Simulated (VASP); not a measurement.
Li, 1 atom in the cell. Symmetry: I4/mmm, No. 139, tetragonal system. The conventional cell has a = 3.208 Å, b = 3.208 Å, c = 4.470 Å, α = 90.00°, β = 90.00°, γ = 90.00°. Within 4.2 Å of Li (site symmetry 4/mmm) lie 12 Li at 3.18 to 3.21 Å.  This cell differs from its parent crystal: strain +0.030 along x and y, +0.015 along z.

* Program: VASP 6.6.1
* Task: single point
* Functional: PBEsol
* Potentials or basis: VASP PAW PBE potentials, release 64 (Li_sv)
* Cutoff: 520 eV
* k mesh: 18 × 18 × 18
* Occupations: gaussian, width 0.15 eV
* Spin: no spin polarisation
* Dipole correction: no
* Further INCAR settings: ALGO = Normal; EDIFF = 1e-06; NBANDS = 8

Potentials or basis: VASP PAW PBE potentials, release 64 (Li_sv).

Launch:

```sh
$ cat potpaw_PBE.64/Li_sv/POTCAR > POTCAR
$ mpirun -np 1 vasp_std > vasp.out
```

Hardware: 1 thread of Intel Xeon 8481C (shared host).

Estimate the wall time of this run.

Wall time 30 s on 1 thread of Intel Xeon 8481C, on a shared host, peak memory 0.18 GiB. Counts: scf iterations 10, k points 480.
